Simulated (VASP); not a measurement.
The system is TaAs3.

```xyz
8
Lattice="3.9303 2.2692 2.8102 -3.9303 2.2692 2.8102 0.0000 -4.5383 2.8102" Properties=species:S:1:pos:R:3 pbc="T T T"
Ta    0.0000    0.0000    1.4225
Ta    0.0000    0.0000    7.0080
As    1.7169   -0.9912    5.2125
As    0.0000    1.9825    5.2125
As   -1.7169   -0.9912    5.2125
As   -1.7169    0.9912    3.2180
As    1.7169    0.9912    3.2180
As    0.0000   -1.9825    3.2180
```

- Program: VASP 6.6.1
- Task: relaxation of cell and atoms
- Functional: PBE
- Potentials or basis: VASP PAW PBE potentials, release 64 (Ta_pv, As)
- Cutoff: 600 eV
- k mesh: 6 × 6 × 6
- Occupations: gaussian, width 0.1 eV
- Spin: no spin polarisation

At the start: pressure 1.2 GPa; volume 18.80 Å³/atom.

**Question.** How do energy, volume and symmetry change on relaxing?

**Answer.** Over 21 steps the energy falls by 10.8 meV/atom and the volume is 19.27 Å³/atom (+2.5 %); space group R-3m (No. 166, to 0.1 Å) before and after.

The path:
```csv
step,energy change (eV),largest force (eV/Å),pressure (GPa),volume (Å³)
1,0.0000,0.3495,1.20,150.38
2,-0.0344,0.2173,-0.86,153.47
3,-0.0348,0.2087,-1.10,153.86
4,-0.0513,0.2291,0.29,152.58
5,-0.0514,0.2047,0.19,152.67
6,-0.0583,0.1259,0.11,152.86
7,-0.0647,0.1061,0.02,153.24
8,-0.0691,0.0757,-0.08,153.41
9,-0.0720,0.1377,-0.23,153.70
10,-0.0747,0.1030,0.09,153.40
11,-0.0765,0.0512,0.58,152.94
12,-0.0788,0.0386,0.48,153.16
13,-0.0838,0.0394,0.21,153.79
14,-0.0832,0.0511,-0.27,155.05
15,-0.0853,0.0432,-0.02,154.37
16,-0.0858,0.0358,-0.02,154.33
17,-0.0864,0.0384,-0.04,154.21
18,-0.0864,0.0431,-0.04,154.20
19,-0.0866,0.0198,0.03,154.07
20,-0.0866,0.0080,0.09,153.99
21,-0.0867,0.0067,-0.04,154.15
```

Final structure:
```yaml
crystal:
  lattice:
    - [3.91472, 2.26016, 2.90366]
    - [-3.91472, 2.26016, 2.90366]
    - [0.00000, -4.52033, 2.90366]
  atoms:
    - { symbol: Ta, position: [0.16400, 0.16400, 0.16400] }
    - { symbol: Ta, position: [0.83600, 0.83600, 0.83600] }
    - { symbol: As, position: [0.77588, 0.33054, 0.77588] }
    - { symbol: As, position: [0.77588, 0.77588, 0.33054] }
    - { symbol: As, position: [0.33054, 0.77588, 0.77588] }
    - { symbol: As, position: [0.22412, 0.66946, 0.22412] }
    - { symbol: As, position: [0.66946, 0.22412, 0.22412] }
    - { symbol: As, position: [0.22412, 0.22412, 0.66946] }
```

Time and hardware: the PBE cell relaxation behind this (8 atoms in its input) took 26 min (wall time) on one MPI rank of Intel Xeon 6975P-C (Granite Rapids). The command was `mpirun -np 1 vasp_std > vasp.out`. The host was shared, so the time is rough.
